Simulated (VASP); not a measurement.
Wanted: the native input for a VASP 6.6.1 run.

| Property | Result |
| --- | --- |
| Task | single point |
| Functional | PBE |
| Potentials or basis | VASP PAW PBE potentials, release 64 (Nb_sv, C) |
| Cutoff | 600 eV |
| k mesh | 6 × 6 × 2 |
| Occupations | gaussian, width 0.1 eV |
| Spin | no spin polarisation |
| Dipole correction | no |
| Further INCAR settings | ALGO = Normal; EDIFF = 1e-06; NBANDS = 55 |

The structure of NbC7 lies in POSCAR:

```
NbC7
1.0
    4.1631804443      0.0000000000      0.0000000000
   -2.0815902221      3.6054200253      0.0000000000
    0.0000000000      0.0000000000     12.0776487072
Nb C
2 14
Direct
    0.3333333333      0.6666666667      0.2500000000
    0.6666666667      0.3333333333      0.7500000000
    0.6669609336      0.6669609336      0.0000000000
    0.0000000000      0.6669609336      0.0000000000
    0.6669609336      0.0000000000      0.0000000000
    0.0000000000      0.3330390664      0.0000000000
    0.3330390664      0.3330390664      0.0000000000
    0.3330390664      0.0000000000      0.0000000000
    0.6666666667      0.3333333333      0.2500000000
    0.3330390664      0.3330390664      0.5000000000
    0.3330390664      0.0000000000      0.5000000000
    0.0000000000      0.3330390664      0.5000000000
    0.6669609336      0.0000000000      0.5000000000
    0.0000000000      0.6669609336      0.5000000000
    0.6669609336      0.6669609336      0.5000000000
    0.3333333333      0.6666666667      0.7500000000
```

One way to write it, as run:

INCAR

```
ALGO = Normal
EDIFF = 1E-6
ENCUT = 600
GGA = PE
GGA_COMPAT = False
ISIF = 2
ISMEAR = 0
LASPH = True
LCHARG = False
LREAL = False
LWAVE = False
NBANDS = 55
NELM = 120
PREC = Accurate
SIGMA = 0.1
```

KPOINTS

```
k-points
0
Gamma
  6 6 2
```

Potentials or basis: VASP PAW PBE potentials, release 64 (Nb_sv, C).

Command:

```bash
$ cat potpaw_PBE.64/Nb_sv/POTCAR potpaw_PBE.64/C/POTCAR > POTCAR
$ mpirun -np 1 vasp_std > vasp.out
```

Results of the run:

```yaml
Pressure: -0.1 GPa
Largest_force: 0.020 eV/Å
Band_gap_on_the_k_mesh: zero (bands 41 and 42 overlap by 0.89 eV)
```

Wall time 4.1 min on 1 thread of Intel Xeon 8481C, with other jobs on the host, peak memory 0.41 GiB.
